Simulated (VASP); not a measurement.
# IrPt in VASP: single point with r2SCAN

Aim: the single point of IrPt with r2SCAN.

Program: VASP 6.6.1. These are calculated values, not measurements. Logs are shortened: lines on timing, memory, paths and dates and some standing lists are left out, and cuts for length are marked.

**1. The cell of the first run**

The cell holds a slab with vacuum, 4 atoms: a = 2.785 Å, b = 2.785 Å, c = 22.750 Å, α = 90.00°, β = 90.00°, γ = 120.00°.

**2. Single point, r2SCAN**

File POSCAR:

```
IrPt
1.0
    2.7848500000      0.0000000000      0.0000000000
   -1.3924250000      2.4117510000      0.0000000000
    0.0000000000      0.0000000000     22.7495455000
Ir Pt
2 2
Direct
    0.0000000000      0.0000000000      0.3516553770
    0.6666666667      0.3333333333      0.5494482077
    0.3333333333      0.6666666667      0.4505517923
    0.0000000000      0.0000000000      0.6483446230
```

File INCAR.step1:

```
PREC     = Accurate       # precision mode
ENCUT    = 440            # plane-wave cutoff, eV
ISMEAR   = -1             # smearing method
SIGMA    = 0.05           # smearing width, eV
LREAL    = False          # projectors in reciprocal space
LASPH    = True           # aspherical terms in the spheres
NELM     = 120            # most SCF steps
LDIPOL   = True         
IDIPOL   = 3            
DIPOL    = 0.5 0.5 0.500
NBANDS   = 27             # bands
GGA      = PE             # functional
ALGO     = Normal         # electronic algorithm
EDIFF    = 1E-5           # SCF threshold, eV
LWAVE    = True           # write WAVECAR
LCHARG   = False          # write CHGCAR
GGA_COMPAT= False        
NELMDL   = -8
```

File INCAR.step2:

```
PREC     = Accurate       # precision mode
ENCUT    = 440            # plane-wave cutoff, eV
EDIFF    = 1E-6           # SCF threshold, eV
ISMEAR   = -1             # smearing method
SIGMA    = 0.05           # smearing width, eV
LREAL    = False          # projectors in reciprocal space
LASPH    = True           # aspherical terms in the spheres
NELM     = 120            # most SCF steps
ALGO     = Normal         # electronic algorithm
ISIF     = 2              # what is computed and relaxed
LWAVE    = False          # write WAVECAR
LCHARG   = False          # write CHGCAR
LDIPOL   = True         
IDIPOL   = 3            
DIPOL    = 0.5 0.5 0.500
METAGGA  = R2SCAN         # meta-GGA
LMIXTAU  = True         
NBANDS   = 27             # bands
ISTART   = 1            
GGA_COMPAT= False
```

File KPOINTS:

```
Automatic mesh
0
Gamma
  7 7 1
```

Potentials or basis: VASP PAW PBE potentials, release 64 (Ir, Pt).

Command:

```sh
cat potpaw_PBE.64/Ir/POTCAR potpaw_PBE.64/Pt/POTCAR > POTCAR
cp INCAR.step1 INCAR
mpirun -np 1 vasp_std > vasp.out
cp INCAR.step2 INCAR
mpirun -np 1 vasp_std > vasp.out
```

OUTCAR:

```text
PREC = Accurate
   ENCUT = 440
   EDIFF = 1E-6
   ISMEAR = -1
   LREAL = False
   LASPH = True
   NELM = 120
   ISIF = 2
   METAGGA = R2SCAN
   ISTART = 1

 ion  position               nearest neighbor table
   1  0.000  0.000  0.352-   3 2.77   3 2.77   3 2.77
   2  0.667  0.333  0.549-   4 2.77   4 2.77   3 2.77   3 2.77   4 2.77   3 2.77
   3  0.333  0.667  0.451-   1 2.77   1 2.77   2 2.77   2 2.77   1 2.77   2 2.77
   4  0.000  0.000  0.648-   2 2.77   2 2.77   2 2.77

  LATTYP: Found a hexagonal cell.
 ALAT       =     2.7848500000
 C/A-ratio  =     8.1690380092

  Lattice vectors:

 A1 = (   2.7848500000,   0.0000000000,   0.0000000000)
 A2 = (  -1.3924250000,   2.4117510000,   0.0000000000)
 A3 = (   0.0000000000,   0.0000000000,  22.7495455000)

Analysis of symmetry for initial positions (statically):
=====================================================================
 Subroutine PRICEL returns:
 Original cell was already a primitive cell.

 Routine SETGRP: Setting up the symmetry group for a
 hexagonal supercell.

 Subroutine GETGRP returns: Found  6 space group operations
 (whereof  6 operations were pure point group operations)
 out of a pool of 24 trial point group operations.

The static configuration has the point symmetry C_3v.

Analysis of symmetry for dynamics (positions and initial velocities):
=====================================================================
 Subroutine PRICEL returns:
 Original cell was already a primitive cell.

 Routine SETGRP: Setting up the symmetry group for a
 hexagonal supercell.

 Subroutine GETGRP returns: Found  6 space group operations
 (whereof  6 operations were pure point group operations)
 out of a pool of 24 trial point group operations.

The dynamic configuration has the point symmetry C_3v.

 Subroutine INISYM returns: Found  6 space group operations
 (whereof  6 operations are pure point group operations),
 and found     1 'primitive' translations

----------------------------------------------------------------------------------------

                                     Primitive cell

  volume of cell :     152.7942

  direct lattice vectors                    reciprocal lattice vectors
     2.784850000  0.000000000  0.000000000     0.359085768  0.207318251  0.000000000
    -1.392425000  2.411751000  0.000000000     0.000000000  0.414636503  0.000000000
     0.000000000  0.000000000 22.749545500     0.000000000  0.000000000  0.043956922

  length of vectors
     2.784850000  2.784850134 22.749545500     0.414636523  0.414636503  0.043956922

  position of ions in fractional coordinates (direct lattice)
     0.000000000  0.000000000  0.351655377
     0.666666667  0.333333333  0.549448208
     0.333333333  0.666666667  0.450551792
     0.000000000  0.000000000  0.648344623

  ion indices of the primitive-cell ions
   primitive index   ion index
                 1           1
                 2           2
                 3           3
                 4           4

----------------------------------------------------------------------------------------

 KPOINTS: Automatic mesh

Automatic generation of k-mesh.
 Grid dimensions read from file:
 generate k-points for:    7    7    1

 Generating k-lattice:

  Cartesian coordinates                     Fractional coordinates (reciprocal lattice)
     0.051297967  0.029616893  0.000000000     0.142857143  0.000000000  0.000000000
     0.000000000  0.059233786  0.000000000     0.000000000  0.142857143  0.000000000
     0.000000000  0.000000000  0.043956922     0.000000000  0.000000000  1.000000000

  Length of vectors
     0.059233789  0.059233786  0.043956922

  Shift w.r.t. Gamma in fractional coordinates (k-lattice)
     0.000000000  0.000000000  0.000000000

 Subroutine IBZKPT returns following result:
 ===========================================

 Found      8 irreducible k-points:

 Following reciprocal coordinates:
            Coordinates               Weight
  0.000000  0.000000  0.000000      1.000000
  0.142857  0.000000  0.000000      6.000000
  0.285714  0.000000  0.000000      6.000000
  0.428571 -0.000000  0.000000      6.000000
  0.142857  0.142857  0.000000      6.000000
  0.285714  0.142857  0.000000     12.000000
  0.428571  0.142857  0.000000      6.000000
  0.285714  0.285714  0.000000      6.000000
   k-points           NKPTS =      8   k-points in BZ     NKDIM =      8   number of bands    NBANDS=     27
   number of dos      NEDOS =    301   number of ions     NIONS =      4
   total plane-waves  NPLWV =  64000
   dimension x,y,z NGX =    20 NGY =   20 NGZ =  160
   dimension x,y,z NGXF=    40 NGYF=   40 NGZF=  320
   ions per type =               2   2
   NGX,Y,Z   is equivalent  to a cutoff of  11.94, 11.94, 11.69 a.u.
   NGXF,Y,Z  is equivalent  to a cutoff of  23.88, 23.88, 23.38 a.u.
 SYSTEM =  unknown system
   PREC   = accura    normal or accurate (medium, high low for compatibility)
   ISTART =      1    job   : 0-new  1-cont  2-samecut
   ICHARG =      0    charge: 1-file 2-atom 10-const
   ISPIN  =      1    spin polarized calculation?
   LNONCOLLINEAR =      F non collinear calculations
   LSORBIT =      F    spin-orbit coupling
   LASPH  =      T    aspherical Exc in radial PAW
   ENCUT  =  440.0 eV  32.34 Ry    5.69 a.u.   4.76  4.76 38.91*2*pi/ulx,y,z
   NELM   =    120;   NELMIN=  2; NELMDL=  0     # of ELM steps
   EDIFF  = 0.1E-05   stopping-criterion for ELM
   LREAL  =      F    real-space projection
   EDIFFG = 0.1E-04   stopping-criterion for IOM
   NSW    =      0    number of steps for IOM
   IBRION =     -1    ionic relax: 0-MD 1-quasi-New 2-CG
   NFREE  =      0    steps in history (QN), initial steepest desc. (CG)
   ISIF   =      2    stress and relaxation
   ISYM   =      2    0-nonsym 1-usesym 2-fastsym
   POTIM  = 0.5000    time-step for ionic-motion
   TEBEG  =    0.0;   TEEND  =   0.0 temperature during run
   PSTRESS=    0.0 pullay stress
   NELECT =      38.0000    total number of electrons
   NUPDOWN=      -1.0000    fix difference up-down
   EMIN   =  10.00;   EMAX   =-10.00  energy-range for DOS
   EFERMI =   0.00;   METHOD = LEGACY
   ISMEAR =    -1;   SIGMA  =   0.05  broadening in eV -4-tet -1-fermi 0-gaus
   EFERMI_NEDOS =   21; number of points for ismear=-14 and -15
   IALGO  =     38    algorithm
   IMIX   =      4    mixing-type and parameters
     AMIX     =   0.40;   BMIX     =  1.00
     AMIX_MAG =   1.60;   BMIX_MAG =  1.00
  volume/ion in A,a.u.               =      38.20       257.78
  Fermi-wavevector in a.u.,A,eV,Ry     =   1.029517  1.945506 14.420898  1.059906
  Thomas-Fermi vector in A             =   2.163569
   LORBIT       =      0    0 simple, 1 ext, 2 COOP (PROOUT), +10 PAW based schemes
   METAGGA = R2SCAN    functional components
   LHFCALC =     F    Hartree Fock is set to
   AEXX    =    0.0000 exact exchange contribution
   IVDW    =     0    specifies the selected vdW correction
   LEPSILON=     F    determine dielectric tensor
   LRPA    =     F    only Hartree local field effects (RPA)
 non-spin polarized calculation
  energy-cutoff  :      440.00
  volume of cell :      152.79
 maximum number of plane-waves:      3222
 NGX is ok and might be reduce to    20

 dipolmoment           0.000000      0.000000     -0.000746 electrons x Angstroem

 number of electron      38.0000001 magnetization

 dipolmoment           0.000000      0.000000      0.003462 electrons x Angstroem

 Free energy of the ion-electron system (eV)
  ---------------------------------------------------
  ext. energy  EPLUGINS =         0.00000000
  ---------------------------------------------------
  free energy    TOTEN  =      -205.62184702 eV

  energy without entropy =     -205.58318978  energy(sigma->0) =     -205.60251840

 E-fermi :   0.4917     XC(G=0):  -6.6037

 val. band max:        0.3746346682   @ k =   0.4286   0.1429   0.0000
 cond. band min:       0.5016306240   @ k =   0.4286  -0.0000   0.0000
 fundamental gap:      0.1269959558
 Fermi energy:         0.4917499969

 k-point     1 :       0.0000    0.0000    0.0000
  band No.  band energies     occupation
      1      -9.5641      2.00000
      2      -8.1322      2.00000
      3      -6.9190      2.00000
      4      -6.9041      2.00000
      5      -3.5219      2.00000
      6      -3.5219      2.00000
[... 19 lines left out ...]
     26       6.0754      0.00000
     27       6.2224      0.00000

 k-point     2 :       0.1429    0.0000    0.0000
  band No.  band energies     occupation
      1      -8.8428      2.00000
      2      -7.4392      2.00000
      3      -6.2726      2.00000
      4      -6.1943      2.00000
      5      -4.0677      2.00000
      6      -3.8435      2.00000
[... 19 lines left out ...]
     26       6.6275      0.00000
     27       6.6865      0.00000

 k-point     3 :       0.2857    0.0000    0.0000
  band No.  band energies     occupation
      1      -7.2768      2.00000
      2      -6.3509      2.00000
      3      -5.6929      2.00000
      4      -5.3443      2.00000
      5      -4.9608      2.00000
      6      -4.2392      2.00000
[... 19 lines left out ...]
     26       7.9286      0.00000
     27       8.2973      0.00000

 k-point     4 :       0.4286   -0.0000    0.0000
  band No.  band energies     occupation
      1      -6.7249      2.00000
      2      -6.4466      2.00000
      3      -5.9599      2.00000
      4      -5.7618      2.00000
      5      -5.3749      2.00000
      6      -4.7093      2.00000
[... 19 lines left out ...]
     26       7.6228      0.00000
     27       8.5842      0.00000

 k-point     5 :       0.1429    0.1429    0.0000
  band No.  band energies     occupation
      1      -7.6080      2.00000
      2      -6.3952      2.00000
      3      -5.3220      2.00000
      4      -5.2395      2.00000
      5      -4.5844      2.00000
      6      -4.4127      2.00000
[... 19 lines left out ...]
     26       7.5257      0.00000
     27       7.7565      0.00000

 k-point     6 :       0.2857    0.1429    0.0000
  band No.  band energies     occupation
      1      -6.3190      2.00000
      2      -5.9184      2.00000
      3      -5.4526      2.00000
      4      -5.2848      2.00000
      5      -4.7532      2.00000
      6      -4.3583      2.00000
[... 19 lines left out ...]
     26       9.1173      0.00000
     27       9.4370      0.00000

 k-point     7 :       0.4286    0.1429    0.0000
  band No.  band energies     occupation
      1      -6.2313      2.00000
      2      -6.1201      2.00000
      3      -5.6827      2.00000
      4      -5.2600      2.00000
      5      -4.9769      2.00000
      6      -4.5635      2.00000
[... 19 lines left out ...]
     26       7.4351      0.00000
     27       8.0588      0.00000

 k-point     8 :       0.2857    0.2857    0.0000
  band No.  band energies     occupation
      1      -5.5964      2.00000
      2      -5.4185      2.00000
      3      -5.0895      2.00000
      4      -4.6663      2.00000
      5      -4.5260      2.00000
      6      -4.3640      2.00000
[... 19 lines left out ...]
     26       7.9417      0.00000
     27       8.7229      0.00000

------------------------ aborting loop because EDIFF is reached ----------------------------------------

 vacuum level on the upper side and lower side of the slab       (xc-potential included)         0.041        -0.028

  FORCE on cell =-STRESS in cart. coord.  units (eV):
  Direction    XX          YY          ZZ          XY          YZ          ZX
  --------------------------------------------------------------------------------------
  -------------------------------------------------------------------------------------
  Total       -6.9873786     -6.9873795     -3.7484419      0.0000000      0.0000000      0.0000000
  in kB      -73.2685938    -73.2686032    -39.3055942      0.0000000      0.0000000      0.0000000
  external PRESSURE =     -61.9475971 kB  Pullay stress =       0.0000000 kB

 VOLUME and BASIS-vectors are now :
 -----------------------------------------------------------------------------
  energy-cutoff  :      440.00
  volume of cell :      152.79
      direct lattice vectors                 reciprocal lattice vectors
     2.784850000  0.000000000  0.000000000     0.359085768  0.207318251  0.000000000
    -1.392425000  2.411751000  0.000000000     0.000000000  0.414636503  0.000000000
     0.000000000  0.000000000 22.749545500     0.000000000  0.000000000  0.043956922

 POSITION                                       TOTAL-FORCE (eV/Angst)
 -----------------------------------------------------------------------------------
      0.00000      0.00000      8.00000         0.000000     -0.000000      0.827672
      1.39243      0.80392     12.49970        -0.000000      0.000000     -0.739534
     -0.00000      1.60783     10.24985        -0.000000      0.000000     -0.039013
      0.00000      0.00000     14.74955        -0.000000     -0.000000     -0.049125
 -----------------------------------------------------------------------------------
    total drift:                                0.000000      0.000000      0.000351

  FREE ENERGIE OF THE ION-ELECTRON SYSTEM (eV)
  ---------------------------------------------------
  free  energy   TOTEN  =      -205.6218470160 eV

  energy  without entropy=     -205.5831897776  energy(sigma->0) =     -205.60251840

 vacuum level on the upper side and lower side of the slab         6.190         6.126
```

Run time: 4.1 min. Hardware: 1 thread of Intel Xeon 8481C, shared host; peak memory 0.27 GiB.

What came out:

| Property | Result |
| --- | --- |
| Free energy | -205.6218 eV |
| Largest force | 0.828 eV/Å |
| Band gap on the k mesh | zero (bands 19 and 20 overlap by 1.51 eV) |

Forces in eV/Å, atoms in the order of the input:
```
Ir   0.000  0.000  0.828
Ir   0.000  0.000 -0.740
Pt   0.000  0.000 -0.039
Pt   0.000  0.000 -0.049
```

Caveat: the k points lie up to 0.37 Å⁻¹ apart, too coarse for converged energies and pressures of a metal; the PAW data sets were made with another functional, which shifts forces and pressure a little; spin-orbit coupling is left out, which moves the levels of the heavy elements.

The gap in the log of VASP goes by the Fermi energy; the results here count the filled bands.